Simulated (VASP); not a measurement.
# Sc (P6/mmm) in VASP: notebook

Sc is run at these levels: PBE; tasks: single point.

Program: VASP 6.6.1. These are calculated values, not measurements. Logs are shortened: lines on timing, memory, paths and dates and some standing lists are left out, and cuts for length are marked.

**1. The cell of the first run**

It takes space group P6/mmm (No. 191, hexagonal). Conventional cell: a = 3.154 Å, b = 3.154 Å, c = 2.881 Å, α = 90.00°, β = 90.00°, γ = 120.00°. Sc (site symmetry 6/mmm) has 8 Sc at 2.88 to 3.15 Å within 3.8 Å.

The cell was generated, and may not be a known phase.

**2. Single point, PBE, collinear spin**

Contents of INCAR:

```
SYSTEM = Sc
PREC = Accurate
ENCUT = 500
EDIFF = 1E-6
ISMEAR = 0
SIGMA = 0.1
LREAL = .FALSE.
LASPH = .TRUE.
NELM = 200
ALGO = Normal
ISIF = 2
LWAVE = .FALSE.
LCHARG = .FALSE.
ISPIN = 2
MAGMOM = 1
LORBIT = 11
LMAXMIX = 4
GGA = PE
NBANDS = 16
GGA_COMPAT = .FALSE.
```

Contents of KPOINTS:

```
regular mesh
0
G
  6 6 6
  0 0 0
```

Contents of POSCAR:

```
Sc
1.0
    3.1537232069      0.0000000000      0.0000000000
   -1.5768616035      2.7312044137      0.0000000000
    0.0000000000      0.0000000000      2.8805186421
Sc
1
Direct
    0.0000000000      0.0000000000      0.5000000000
```

Potentials or basis: VASP PAW PBE potentials, release 64 (Sc_sv).

The run is started by

```sh
> cat potpaw_PBE.64/Sc_sv/POTCAR > POTCAR
> mpirun -np 1 vasp_std > vasp.out
```

OUTCAR:

```text
SYSTEM = Sc
   PREC = Accurate
   ENCUT = 500
   EDIFF = 1E-6
   ISMEAR = 0
   LREAL = .FALSE.
   LASPH = .TRUE.
   NELM = 200
   ISIF = 2
   ISPIN = 2
   LORBIT = 11
   GGA = PE

 ion  position               nearest neighbor table
   1  0.000  0.000  0.500-

  LATTYP: Found a hexagonal cell.
 ALAT       =     3.1537232069
 C/A-ratio  =     0.9133707853

  Lattice vectors:

 A1 = (   3.1537232069,   0.0000000000,   0.0000000000)
 A2 = (  -1.5768616035,   2.7312044137,   0.0000000000)
 A3 = (   0.0000000000,   0.0000000000,   2.8805186421)

Analysis of symmetry for initial positions (statically):
=====================================================================
 Subroutine PRICEL returns:
 Original cell was already a primitive cell.

 Routine SETGRP: Setting up the symmetry group for a
 hexagonal supercell.

 Subroutine GETGRP returns: Found 24 space group operations
 (whereof 24 operations were pure point group operations)
 out of a pool of 24 trial point group operations.

The static configuration has the point symmetry D_6h.

Analysis of symmetry for dynamics (positions and initial velocities):
=====================================================================
 Subroutine PRICEL returns:
 Original cell was already a primitive cell.

 Routine SETGRP: Setting up the symmetry group for a
 hexagonal supercell.

 Subroutine GETGRP returns: Found 24 space group operations
 (whereof 24 operations were pure point group operations)
 out of a pool of 24 trial point group operations.

The dynamic configuration has the point symmetry D_6h.

Analysis of structural, dynamic, and magnetic symmetry:
=====================================================================
 Subroutine PRICEL returns:
 Original cell was already a primitive cell.

 Routine SETGRP: Setting up the symmetry group for a
 hexagonal supercell.

 Subroutine GETGRP returns: Found 24 space group operations
 (whereof 24 operations were pure point group operations)
 out of a pool of 24 trial point group operations.

The overall configuration has the point symmetry D_6h.

 Subroutine INISYM returns: Found 24 space group operations
 (whereof 24 operations are pure point group operations),
 and found     1 'primitive' translations

----------------------------------------------------------------------------------------

                                     Primitive cell

  volume of cell :      24.8112

  direct lattice vectors                    reciprocal lattice vectors
     3.153723207  0.000000000  0.000000000     0.317085532  0.183069417  0.000000000
    -1.576861604  2.731204414  0.000000000     0.000000000  0.366138834  0.000000000
     0.000000000  0.000000000  2.880518642     0.000000000  0.000000000  0.347159704

  length of vectors
     3.153723207  3.153723207  2.880518642     0.366138834  0.366138834  0.347159704

  position of ions in fractional coordinates (direct lattice)
     0.000000000  0.000000000  0.500000000

  ion indices of the primitive-cell ions
   primitive index   ion index
                 1           1

----------------------------------------------------------------------------------------

 KPOINTS: regular mesh

Automatic generation of k-mesh.
 Grid dimensions read from file:
 generate k-points for:    6    6    6

 Generating k-lattice:

  Cartesian coordinates                     Fractional coordinates (reciprocal lattice)
     0.052847589  0.030511570  0.000000000     0.166666667 -0.000000000  0.000000000
     0.000000000  0.061023139  0.000000000     0.000000000  0.166666667  0.000000000
     0.000000000  0.000000000  0.057859951     0.000000000  0.000000000  0.166666667

  Length of vectors
     0.061023139  0.061023139  0.057859951

  Shift w.r.t. Gamma in fractional coordinates (k-lattice)
     0.000000000  0.000000000  0.000000000

 Subroutine IBZKPT returns following result:
 ===========================================

 Found     28 irreducible k-points:

 Following reciprocal coordinates:
            Coordinates               Weight
  0.000000  0.000000  0.000000      1.000000
  0.166667  0.000000  0.000000      6.000000
  0.333333  0.000000  0.000000      6.000000
  0.500000  0.000000  0.000000      3.000000
  0.166667  0.166667  0.000000      6.000000
  0.333333  0.166667  0.000000     12.000000
[... 16 lines left out ...]
  0.166667  0.000000  0.500000      6.000000
  0.333333  0.000000  0.500000      6.000000
 [... further k-points ...]
   k-points           NKPTS =     28   k-points in BZ     NKDIM =     28   number of bands    NBANDS=     16
   number of dos      NEDOS =    301   number of ions     NIONS =      1
   total plane-waves  NPLWV =  13824
   dimension x,y,z NGX =    24 NGY =   24 NGZ =   24
   dimension x,y,z NGXF=    48 NGYF=   48 NGZF=   48
   ions per type =               1
   NGX,Y,Z   is equivalent  to a cutoff of  12.65, 12.65, 13.85 a.u.
   NGXF,Y,Z  is equivalent  to a cutoff of  25.30, 25.30, 27.70 a.u.
 SYSTEM =  Sc
   PREC   = accura    normal or accurate (medium, high low for compatibility)
   ISTART =      0    job   : 0-new  1-cont  2-samecut
   ICHARG =      2    charge: 1-file 2-atom 10-const
   ISPIN  =      2    spin polarized calculation?
   LNONCOLLINEAR =      F non collinear calculations
   LSORBIT =      F    spin-orbit coupling
   LASPH  =      T    aspherical Exc in radial PAW
   ENCUT  =  500.0 eV  36.75 Ry    6.06 a.u.   5.75  5.75  5.25*2*pi/ulx,y,z
   NELM   =    200;   NELMIN=  2; NELMDL= -5     # of ELM steps
   EDIFF  = 0.1E-05   stopping-criterion for ELM
   LREAL  =      F    real-space projection
   EDIFFG = 0.1E-04   stopping-criterion for IOM
   NSW    =      0    number of steps for IOM
   IBRION =     -1    ionic relax: 0-MD 1-quasi-New 2-CG
   NFREE  =      0    steps in history (QN), initial steepest desc. (CG)
   ISIF   =      2    stress and relaxation
   ISYM   =      2    0-nonsym 1-usesym 2-fastsym
   POTIM  = 0.5000    time-step for ionic-motion
   TEBEG  =    0.0;   TEEND  =   0.0 temperature during run
   PSTRESS=    0.0 pullay stress
   NELECT =      11.0000    total number of electrons
   NUPDOWN=      -1.0000    fix difference up-down
   EMIN   =  10.00;   EMAX   =-10.00  energy-range for DOS
   EFERMI =   0.00;   METHOD = LEGACY
   ISMEAR =     0;   SIGMA  =   0.10  broadening in eV -4-tet -1-fermi 0-gaus
   EFERMI_NEDOS =   21; number of points for ismear=-14 and -15
   IALGO  =     38    algorithm
   IMIX   =      4    mixing-type and parameters
     AMIX     =   0.40;   BMIX     =  1.00
     AMIX_MAG =   1.60;   BMIX_MAG =  1.00
  volume/ion in A,a.u.               =      24.81       167.43
  Fermi-wavevector in a.u.,A,eV,Ry     =   1.248311  2.358966 21.201702  1.558281
  Thomas-Fermi vector in A             =   2.382404
   LORBIT       =     11    0 simple, 1 ext, 2 COOP (PROOUT), +10 PAW based schemes
   GGA     = PE    functional components
   LHFCALC =     F    Hartree Fock is set to
   AEXX    =    0.0000 exact exchange contribution
   IVDW    =     0    specifies the selected vdW correction
   LEPSILON=     F    determine dielectric tensor
   LRPA    =     F    only Hartree local field effects (RPA)
 spin polarized calculation
 Gauss-broadening in eV      SIGMA  =   0.10
  energy-cutoff  :      500.00
  volume of cell :       24.81
 maximum number of plane-waves:       638
 NGX is ok and might be reduce to    24

 number of electron      11.0000003 magnetization       0.6522071

 Free energy of the ion-electron system (eV)
  ---------------------------------------------------
  ext. energy  EPLUGINS =         0.00000000
  ---------------------------------------------------
  free energy    TOTEN  =        -5.83805833 eV

  energy without entropy =       -5.82942780  energy(sigma->0) =       -5.83374306

 E-fermi :   3.6235     XC(G=0):  -9.8069

 val. band max:        3.6117694275   @ k =   0.1667   0.1667   0.5000
 cond. band min:       3.6603616549   @ k =   0.1667   0.1667   0.0000
 fundamental gap:      0.0485922274
 Fermi energy:         3.6235479610

 spin component 1

 k-point     1 :       0.0000    0.0000    0.0000
  band No.  band energies     occupation
      1     -46.0472      1.00000
      2     -24.4341      1.00000
      3     -24.4341      1.00000
      4     -24.3812      1.00000
      5      -1.6142      1.00000
      6       2.9135      1.00000
[... 8 lines left out ...]
     15      20.9047      0.00000
     16      21.8928      0.00000

 k-point     2 :       0.1667    0.0000    0.0000
  band No.  band energies     occupation
      1     -46.0317      1.00000
      2     -24.5453      1.00000
      3     -24.4593      1.00000
      4     -24.3703      1.00000
      5      -0.9587      1.00000
      6       3.1097      1.00000
[... 8 lines left out ...]
     15      20.6462      0.00000
     16      24.0844      0.00000
[... 387 lines left out ...]
      5       2.4593      1.00000
      6       2.8003      1.00000
[... 8 lines left out ...]
     15      20.9715      0.00000
     16      23.6368      0.00000

 k-point    24 :       0.3333    0.0000    0.5000
  band No.  band energies     occupation
      1     -45.9161      1.00000
      2     -24.9827      1.00000
      3     -24.6769      1.00000
      4     -24.4443      1.00000
      5       2.2531      1.00000
      6       3.4066      0.99892
[... 8 lines left out ...]
     15      20.3829      0.00000
     16      21.3494      0.00000

 [... further k-points ...]

 spin component 2

 k-point     1 :       0.0000    0.0000    0.0000
  band No.  band energies     occupation
      1     -45.7036      1.00000
      2     -24.0805      1.00000
      3     -24.0805      1.00000
      4     -24.0541      1.00000
      5      -1.1460      1.00000
      6       3.6837      0.19750
[... 8 lines left out ...]
     15      21.4903      0.00000
     16      22.2069      0.00000

 k-point     2 :       0.1667    0.0000    0.0000
  band No.  band energies     occupation
      1     -45.6885      1.00000
      2     -24.1883      1.00000
      3     -24.1050      1.00000
      4     -24.0431      1.00000
      5      -0.4959      1.00000
      6       3.8772      0.00017
[... 8 lines left out ...]
     15      21.2772      0.00000
     16      24.5416      0.00000
[... 387 lines left out ...]
      5       3.0354      1.00000
      6       3.2109      1.00000
[... 8 lines left out ...]
     15      21.1356      0.00000
     16      24.2493      0.00000

 k-point    24 :       0.3333    0.0000    0.5000
  band No.  band energies     occupation
      1     -45.5760      1.00000
      2     -24.6338      1.00000
      3     -24.3131      1.00000
      4     -24.0885      1.00000
      5       2.4677      1.00000
      6       4.0548      0.00000
[... 8 lines left out ...]
     15      21.0386      0.00000
     16      21.5188      0.00000

 [... further k-points ...]

------------------------ aborting loop because EDIFF is reached ----------------------------------------

  FORCE on cell =-STRESS in cart. coord.  units (eV):
  Direction    XX          YY          ZZ          XY          YZ          ZX
  --------------------------------------------------------------------------------------
  -------------------------------------------------------------------------------------
  Total        0.0027542      0.0027542      0.3596223     -0.0000000      0.0000000     -0.0000000
  in kB        0.1778531      0.1778531     23.2224872     -0.0000000      0.0000000     -0.0000000
  external PRESSURE =       7.8593978 kB  Pullay stress =       0.0000000 kB

 VOLUME and BASIS-vectors are now :
 -----------------------------------------------------------------------------
  energy-cutoff  :      500.00
  volume of cell :       24.81
      direct lattice vectors                 reciprocal lattice vectors
     3.153723207  0.000000000  0.000000000     0.317085532  0.183069417  0.000000000
    -1.576861604  2.731204414  0.000000000     0.000000000  0.366138834  0.000000000
     0.000000000  0.000000000  2.880518642     0.000000000  0.000000000  0.347159704

 POSITION                                       TOTAL-FORCE (eV/Angst)
 -----------------------------------------------------------------------------------
      0.00000      0.00000      1.44026        -0.000000      0.000000      0.000000
 -----------------------------------------------------------------------------------
    total drift:                                0.000000      0.000000      0.000000

  FREE ENERGIE OF THE ION-ELECTRON SYSTEM (eV)
  ---------------------------------------------------
  free  energy   TOTEN  =        -5.8380583272 eV

  energy  without entropy=       -5.8294277997  energy(sigma->0) =       -5.83374306

 total charge

# of ion       s       p       d       tot
------------------------------------------
    1        2.267   6.092   1.071   9.430

 magnetization (x)

# of ion       s       p       d       tot
------------------------------------------
    1        0.019   0.028   0.398   0.445
```

Run time: 18 s. Hardware: 1 thread of Intel Xeon 8481C, shared host; peak memory 0.15 GiB.

Results:

```
Free energy                                           : -5.8381 eV
Pressure                                              : 0.8 GPa
Net moment                                            : 0.65 μB per cell
Site moments                                          : Sc +0.45 μB
Valence electrons inside the program's atomic spheres : Sc 9.43
```

Levels at points of the mesh, in eV from the Fermi level:
Spin up:
```
           k point  band 3  band 4  band 5  band 6  band 7  band 8  band 9  band 10
(0.00, 0.00, 0.00)  -28.06  -28.00   -5.24   -0.71    1.35    1.35    3.96     3.96
(0.50, 0.00, 0.00)  -28.16  -27.96   -1.95   -0.30   -0.07    2.62    3.70     3.88
(0.00, 0.00, 0.50)  -28.00  -28.00   -1.86   -0.39    1.85    1.85    2.29     2.29
(0.50, 0.00, 0.50)  -28.40  -28.09   -1.57   -0.31    1.61    4.04    4.29     4.52
```
Spin down:
| k point | band 1 | band 2 | band 3 | band 4 | band 5 | band 6 | band 7 | band 8 | band 9 | band 10 |
| --- | --- | --- | --- | --- | --- | --- | --- | --- | --- | --- |
| (0.00, 0.00, 0.00) | -49.33 | -27.70 | -27.70 | -27.68 | -4.77 | 0.06 | 1.82 | 1.82 | 4.15 | 4.15 |
| (0.50, 0.00, 0.00) | -49.27 | -28.12 | -27.80 | -27.63 | -1.43 | 0.37 | 0.41 | 2.83 | 3.89 | 4.29 |
| (0.00, 0.00, 0.50) | -49.24 | -28.32 | -27.64 | -27.64 | -1.10 | -0.13 | 2.34 | 2.34 | 2.50 | 2.50 |
| (0.50, 0.00, 0.50) | -49.19 | -28.24 | -28.03 | -27.73 | -1.36 | 0.31 | 1.82 | 4.46 | 4.97 | 5.07 |

Caveat: the k points lie up to 0.38 Å⁻¹ apart.

**3. Single point, PBE**

Contents of INCAR:

```
ALGO = Normal ; EDIFF = 1E-6
ENCUT = 500 ; GGA = PE
GGA_COMPAT = F ; ISIF = 2
ISMEAR = 0 ; LASPH = T
LCHARG = F ; LREAL = F
LWAVE = F ; NBANDS = 18
NELM = 120 ; PREC = Accurate
SIGMA = 0.1
```

Contents of KPOINTS:

```
k-points
0
Gamma
  6 6 4
```

Contents of POSCAR:

```
Sc
1.0
    3.1508406400      0.0000000000      0.0000000000
   -1.5754203200      2.7287080400      0.0000000000
    0.0000000000      0.0000000000      5.9618686900
Sc
2
Direct
    0.0000000000      0.0000000000      0.2452205500
    0.0000000000      0.0000000000      0.7547794500
```

Potentials or basis: VASP PAW PBE potentials, release 64 (Sc_sv).

The run is started by

```sh
> cat potpaw_PBE.64/Sc_sv/POTCAR > POTCAR
> mpirun -np 1 vasp_std > vasp.out
```

Wall time 13 s (1 thread of Intel Xeon (Emerald Rapids), shared host); peak memory 0.17 GiB.

It converged, with:

```yaml
Free_energy: -11.6330 eV
Pressure: -1.0 GPa
Largest_force: 0.173 eV/Å
Band_gap_on_the_k_mesh: zero (bands 11 and 12 overlap by 1.27 eV)
```

Forces in eV/Å, atoms in the order of the input:
```
Sc   0.000  0.000  0.173
Sc   0.000  0.000 -0.173
```

Stress tensor (GPa, compression positive):
```
-0.27  0.00  0.00
 0.00 -0.27  0.00
 0.00  0.00 -2.46
```

Levels at points of the mesh, in eV from the Fermi level:
```tsv
k point	band 7	band 8	band 9	band 10	band 11	band 12	band 13	band 14	band 15	band 16
(0.00, 0.00, 0.00)	-27.92	-27.92	-4.97	-1.72	-0.52	-0.33	1.57	1.57	1.98	1.98
(0.50, 0.00, 0.00)	-28.03	-28.02	-1.64	-1.38	-0.17	0.10	0.20	1.79	2.37	3.53
(0.00, 0.00, 0.50)	-27.94	-27.94	-3.85	-3.78	0.13	0.13	1.75	1.75	1.79	1.79
(0.50, 0.00, 0.50)	-28.05	-28.04	-0.94	-0.85	-0.79	-0.66	1.38	1.50	2.46	2.62
```

Caveat: the k points lie up to 0.38 Å⁻¹ apart, too coarse for converged energies and pressures of a metal.

The gap in the log of VASP goes by the Fermi energy; the results here count the filled bands.